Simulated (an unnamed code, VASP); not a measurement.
# One calculation of LaBe, two programs

```xyz
2
Lattice="3.7101 0.0000 0.0000 0.0000 3.7101 0.0000 0.0000 0.0000 3.7101" Properties=species:S:1:pos:R:3 pbc="T T T"
Be    1.8551    1.8551    1.8551
La    0.0000    0.0000    0.0000
```

Alike in both runs: task single point; functional r2SCAN; k mesh 7 × 7 × 7; occupations tetrahedron; no spin polarisation.

|  | VASP | unnamed code |
| --- | --- | --- |
| version | VASP 6.6.1 | unnamed code |
| potentials or method | VASP PAW PBE potentials, release 64 (Be, La) | PAW plane waves |
| plane-wave cutoff (eV) | 660 | 500 |
| valence electrons in the cell | 13 | 13 |

```csv
,VASP,unnamed code,unnamed code less VASP
pressure (GPa),-3.3,-3.2,+0.06
```

VASP's potentials were made for PBE, not for r2SCAN. With one functional, cell and mesh, what is left measures potentials, basis and numerics. The unnamed code's warnings: band table not solved further, product built on unsolved table, tetrahedron derivatives may miss energy slope.

Neither program's run includes spin-orbit coupling.
